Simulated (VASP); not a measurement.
# AlCo (Pm-3m) in VASP: notebook

AlCo is run at these levels: LDA; tasks: vibrations by perturbation theory.

Program: VASP 6.6.1. These are calculated values, not measurements. Logs are shortened: lines on timing, memory, paths and dates and some standing lists are left out, and cuts for length are marked.

## Step 1: The cell of the first run

The structure is cubic, space group Pm-3m (No. 221). The conventional cell has a = 2.780 Å, b = 2.780 Å, c = 2.780 Å, α = 90.00°, β = 90.00°, γ = 90.00°. Within 3.2 Å of Al (site symmetry m-3m) lie 8 Co at 2.41 Å and 6 Al at 2.78 Å. Co (site symmetry m-3m) has 8 Al at 2.41 Å and 6 Co at 2.78 Å within 3.2 Å.

## Step 2: Vibrations by perturbation theory, LDA (10.74 Å³/atom)

INCAR reads:

```
SYSTEM = AlCo
PREC     = Accurate       ! precision mode
ENCUT    = 520            ! plane-wave cutoff, eV
EDIFF    = 1E-8           ! SCF threshold, eV
ISMEAR   = -1             ! smearing method
SIGMA    = 0.05           ! smearing width, eV
LREAL    = .False.        ! projectors in reciprocal space
LASPH    = .True.         ! aspherical terms in the spheres
NELM     = 60             ! most SCF steps
ALGO     = Normal         ! electronic algorithm
ISIF     = 2              ! what is computed and relaxed
LWAVE    = .False.        ! write WAVECAR
LCHARG   = .False.        ! write CHGCAR
NBANDS   = 13             ! bands
IBRION   = 8              ! ionic algorithm
NSW      = 1              ! ionic steps
```

KPOINTS reads:

```
Automatic mesh
0
Gamma
  12 12 12
  0 0 0
```

POSCAR reads:

```
AlCo
1.0
    2.7798916023      0.0000000000      0.0000000000
    0.0000000000      2.7798916023      0.0000000000
    0.0000000000      0.0000000000      2.7798916023
Al Co
1 1
Direct
    0.0000000000      0.0000000000      0.0000000000
    0.5000000000      0.5000000000      0.5000000000
```

Potentials or basis: VASP PAW LDA potentials, release 64 (Al, Co).

Started as:

```bash
cat potpaw_LDA.64/Al/POTCAR potpaw_LDA.64/Co/POTCAR > POTCAR
mpirun -np 1 vasp_std > vasp.out
```

OUTCAR:

```text
SYSTEM = AlCo
   PREC = Accurate
   ENCUT = 520
   EDIFF = 1E-8
   ISMEAR = -1
   LREAL = .False.
   LASPH = .True.
   NELM = 60
   ISIF = 2
   IBRION = 8
   NSW = 1

 ion  position               nearest neighbor table
   1  0.000  0.000  0.000-   2 2.41   2 2.41   2 2.41   2 2.41   2 2.41   2 2.41   2 2.41   2 2.41

   2  0.500  0.500  0.500-   1 2.41   1 2.41   1 2.41   1 2.41   1 2.41   1 2.41   1 2.41   1 2.41

  LATTYP: Found a simple cubic cell.
 ALAT       =     2.7798916023

  Lattice vectors:

 A1 = (   2.7798916023,   0.0000000000,   0.0000000000)
 A2 = (   0.0000000000,   2.7798916023,   0.0000000000)
 A3 = (   0.0000000000,   0.0000000000,   2.7798916023)

Analysis of symmetry for initial positions (statically):
=====================================================================
 Subroutine PRICEL returns:
 Original cell was already a primitive cell.

 Routine SETGRP: Setting up the symmetry group for a
 simple cubic supercell.

 Subroutine GETGRP returns: Found 48 space group operations
 (whereof 48 operations were pure point group operations)
 out of a pool of 48 trial point group operations.

The static configuration has the point symmetry O_h .

Analysis of symmetry for dynamics (positions and initial velocities):
=====================================================================
 Subroutine PRICEL returns:
 Original cell was already a primitive cell.

 Routine SETGRP: Setting up the symmetry group for a
 simple cubic supercell.

 Subroutine GETGRP returns: Found 48 space group operations
 (whereof 48 operations were pure point group operations)
 out of a pool of 48 trial point group operations.

The dynamic configuration has the point symmetry O_h .

 Subroutine INISYM returns: Found 48 space group operations
 (whereof 48 operations are pure point group operations),
 and found     1 'primitive' translations

----------------------------------------------------------------------------------------

                                     Primitive cell

  volume of cell :      21.4824

  direct lattice vectors                    reciprocal lattice vectors
     2.779891602  0.000000000  0.000000000     0.359726257  0.000000000  0.000000000
     0.000000000  2.779891602  0.000000000     0.000000000  0.359726257  0.000000000
     0.000000000  0.000000000  2.779891602     0.000000000  0.000000000  0.359726257

  length of vectors
     2.779891602  2.779891602  2.779891602     0.359726257  0.359726257  0.359726257

  position of ions in fractional coordinates (direct lattice)
     0.000000000  0.000000000  0.000000000
     0.500000000  0.500000000  0.500000000

  ion indices of the primitive-cell ions
   primitive index   ion index
                 1           1
                 2           2

----------------------------------------------------------------------------------------

 KPOINTS: Automatic mesh

Automatic generation of k-mesh.
 Grid dimensions read from file:
 generate k-points for:   12   12   12

 Generating k-lattice:

  Cartesian coordinates                     Fractional coordinates (reciprocal lattice)
     0.029977188  0.000000000  0.000000000     0.083333333  0.000000000  0.000000000
     0.000000000  0.029977188  0.000000000     0.000000000  0.083333333  0.000000000
     0.000000000  0.000000000  0.029977188     0.000000000  0.000000000  0.083333333

  Length of vectors
     0.029977188  0.029977188  0.029977188

  Shift w.r.t. Gamma in fractional coordinates (k-lattice)
     0.000000000  0.000000000  0.000000000

 Subroutine IBZKPT returns following result:
 ===========================================

 Found     84 irreducible k-points:

 Following reciprocal coordinates:
            Coordinates               Weight
  0.000000  0.000000  0.000000      1.000000
  0.083333  0.000000  0.000000      6.000000
  0.166667  0.000000  0.000000      6.000000
  0.250000  0.000000  0.000000      6.000000
  0.333333  0.000000  0.000000      6.000000
  0.416667  0.000000  0.000000      6.000000
[... 16 lines left out ...]
  0.333333  0.333333  0.000000     12.000000
  0.416667  0.333333  0.000000     24.000000
 [... further k-points ...]
   k-points           NKPTS =     84   k-points in BZ     NKDIM =     84   number of bands    NBANDS=     13
   number of dos      NEDOS =    301   number of ions     NIONS =      2
   total plane-waves  NPLWV =  13824
[... 26 lines left out ...]
   NELECT =      12.0000    total number of electrons
   NUPDOWN=      -1.0000    fix difference up-down
   EMIN   =  10.00;   EMAX   =-10.00  energy-range for DOS
   EFERMI =   0.00;   METHOD = LEGACY
   ISMEAR =    -1;   SIGMA  =   0.05  broadening in eV -4-tet -1-fermi 0-gaus
   EFERMI_NEDOS =   21; number of points for ismear=-14 and -15
   IALGO  =     38    algorithm
   IMIX   =      4    mixing-type and parameters
     AMIX     =   0.40;   BMIX     =  1.00
     AMIX_MAG =   1.60;   BMIX_MAG =  1.00
  volume/ion in A,a.u.               =      10.74        72.49
  Fermi-wavevector in a.u.,A,eV,Ry     =   1.348261  2.547844 24.732785  1.817808
  Thomas-Fermi vector in A             =   2.475945
   LORBIT       =      0    0 simple, 1 ext, 2 COOP (PROOUT), +10 PAW based schemes
   GGA     = CA    functional components
   LHFCALC =     F    Hartree Fock is set to
   AEXX    =    0.0000 exact exchange contribution
   IVDW    =     0    specifies the selected vdW correction
   LEPSILON=     F    determine dielectric tensor
   LRPA    =     F    only Hartree local field effects (RPA)
 non-spin polarized calculation
  energy-cutoff  :      520.00
  volume of cell :       21.48
 maximum number of plane-waves:       592
 NGX is ok and might be reduce to    24
   NGX = 11   NGY = 11   NGZ = 11

--------------------------------------- Ionic step        1  -------------------------------------------

 number of electron      12.0000003 magnetization

 Free energy of the ion-electron system (eV)
  ---------------------------------------------------
  ext. energy  EPLUGINS =         0.00000000
  ---------------------------------------------------
  free energy    TOTEN  =       -13.70840814 eV

  energy without entropy =      -13.70188504  energy(sigma->0) =      -13.70514659

 E-fermi :  11.3350     XC(G=0): -12.8816

 val. band max:       11.3338350757   @ k =   0.5000   0.4167   0.1667
 cond. band min:      11.3397931915   @ k =   0.5000   0.3333   0.0000
 fundamental gap:      0.0059581158
 Fermi energy:        11.3349823931

 k-point     1 :       0.0000    0.0000    0.0000
  band No.  band energies     occupation
      1      -0.1886      2.00000
      2       7.9946      2.00000
      3       7.9946      2.00000
      4      10.4343      2.00000
      5      10.4343      2.00000
      6      10.4343      2.00000
      7      17.6620      0.00000
      8      17.6620      0.00000
      9      17.6620      0.00000
     10      20.4667      0.00000
     11      20.4667      0.00000
     12      27.8220      0.00000
     13      33.7615      0.00000
[... 354 lines left out ...]
  band No.  band energies     occupation
      1       4.7214      2.00000
      2       6.9093      2.00000
      3       8.5600      2.00000
      4       9.1354      2.00000
      5       9.6762      2.00000
      6       9.8693      2.00000
      7      11.5561      0.02374
      8      15.0224      0.00000
      9      17.0837      0.00000
     10      23.6741      0.00000
     11      25.2206      0.00000
     12      26.4021      0.00000
     13      28.4472      0.00000

 [... further k-points ...]

------------------------ aborting loop because EDIFF is reached ----------------------------------------

  FORCE on cell =-STRESS in cart. coord.  units (eV):
  Direction    XX          YY          ZZ          XY          YZ          ZX
  --------------------------------------------------------------------------------------
  -------------------------------------------------------------------------------------
  Total        0.4828682      0.4828682      0.4828682      0.0000000      0.0000000      0.0000000
  in kB       36.0126941     36.0126941     36.0126941      0.0000000      0.0000000      0.0000000
  external PRESSURE =      36.0126941 kB  Pullay stress =       0.0000000 kB

 VOLUME and BASIS-vectors are now :
 -----------------------------------------------------------------------------
  energy-cutoff  :      520.00
  volume of cell :       21.48
      direct lattice vectors                 reciprocal lattice vectors
     2.779891602  0.000000000  0.000000000     0.359726257  0.000000000  0.000000000
     0.000000000  2.779891602  0.000000000     0.000000000  0.359726257  0.000000000
     0.000000000  0.000000000  2.779891602     0.000000000  0.000000000  0.359726257

 POSITION                                       TOTAL-FORCE (eV/Angst)
 -----------------------------------------------------------------------------------
      0.00000      0.00000      0.00000         0.000000      0.000000      0.000000
      1.38995      1.38995      1.38995         0.000000      0.000000      0.000000
 -----------------------------------------------------------------------------------
    total drift:                                0.000000     -0.000000     -0.000000

  FREE ENERGIE OF THE ION-ELECTRON SYSTEM (eV)
  ---------------------------------------------------
  free  energy   TOTEN  =       -13.7084081408 eV

  energy  without entropy=      -13.7018850378  energy(sigma->0) =      -13.70514659

[... ionic steps 2 to 3 ...]

--------------------------------------- Ionic step        4  -------------------------------------------

------------------------ aborting loop because EDIFF is reached ----------------------------------------

[... ionic steps 5 to 6 ...]

--------------------------------------- Ionic step        7  -------------------------------------------

 Free energy of the ion-electron system (eV)
  ---------------------------------------------------
  ---------------------------------------------------
  free energy    TOTEN  =        -0.16953864 eV

  energy without entropy =       -0.16953864

------------------------ aborting loop because EDIFF is reached ----------------------------------------

 INTERNAL STRAIN TENSOR  FOR ION    2  DIRECTION 1   (eV/Angst):
 -----------------------------------------------------------------------------
     0.02970  0.00000  0.00000
     0.00000  0.01110 -0.00000
     0.00000 -0.00000  0.01110

 INTERNAL STRAIN TENSOR FOR ION    2 for displacements in x,y,z  (eV/Angst):
          X           Y           Z          XY          YZ          ZX
  --------------------------------------------------------------------------------
  x     0.00000     0.00000     0.00000     0.00000     0.00000     0.00000
  y     0.00000     0.00000     0.00000     0.00000     0.00000     0.00000
  z     0.00000     0.00000     0.00000     0.00000     0.00000     0.00000

 SECOND DERIVATIVES (NOT SYMMETRIZED)
 ------------------------------------
               1X          1Y          1Z          2X          2Y          2Z
  1X    -8.682638   -0.000000   -0.000000    8.682638    0.000000    0.000000
  1Y    -0.000000   -8.682638   -0.000000    0.000000    8.682638    0.000000
  1Z    -0.000000   -0.000000   -8.682638    0.000000    0.000000    8.682638
  2X     8.693302    0.000000   -0.000000   -8.693302   -0.000000    0.000000
  2Y    -0.000000    8.693302   -0.000000    0.000000   -8.693302    0.000000
  2Z    -0.000000   -0.000000    8.693302    0.000000    0.000000   -8.693302

 Eigenvectors and eigenvalues of the dynamical matrix
 ----------------------------------------------------

   1 f  =   10.709865 THz    67.292067 2PiTHz  357.242646 cm-1    44.292423 meV
             X         Y         Z           dx          dy          dz
      0.000000  0.000000  0.000000    -0.828063   -0.000000   -0.000000
      1.389946  1.389946  1.389946     0.560635    0.000000    0.000000
[... 21 lines left out ...]
   6 f/i=    0.003051 THz     0.019172 2PiTHz    0.101783 cm-1     0.012620 meV
             X         Y         Z           dx          dy          dz
      0.000000  0.000000  0.000000    -0.000000   -0.396428   -0.396429
      1.389946  1.389946  1.389946    -0.000000   -0.585529   -0.585529

--------------------------------------------------------------------------------------------------------

 ELASTIC MODULI CONTR FROM IONIC RELAXATION (kBar)
 Direction    XX          YY          ZZ          XY          YZ          ZX
 --------------------------------------------------------------------------------
 XX           0.0000      0.0000      0.0000      0.0000      0.0000      0.0000
 YY           0.0000      0.0000      0.0000      0.0000      0.0000      0.0000
 ZZ           0.0000      0.0000      0.0000      0.0000      0.0000      0.0000
 XY           0.0000      0.0000      0.0000      0.0000      0.0000      0.0000
 YZ           0.0000      0.0000      0.0000      0.0000      0.0000      0.0000
 ZX           0.0000      0.0000      0.0000      0.0000      0.0000      0.0000
 --------------------------------------------------------------------------------
```

Wall time 97 s (1 thread of Intel Xeon Platinum 8488C (Sapphire Rapids), shared host); peak memory 0.26 GiB.

Results:

```yaml
Highest_phonon_frequency_at_Γ: 357 cm⁻¹
```

Phonon frequencies in cm⁻¹ (negative: imaginary):
| q point | frequencies |
| --- | --- |
| (0.000, 0.000, 0.000) | 0 0 0 357 357 357 |

Caveat: the cell stands under pressure or tension, which shifts response properties; the run has no spin polarisation. Spin polarisation is off, so any magnetic state and its effect on volume and gap are missing.

[end of part 1 of 3]
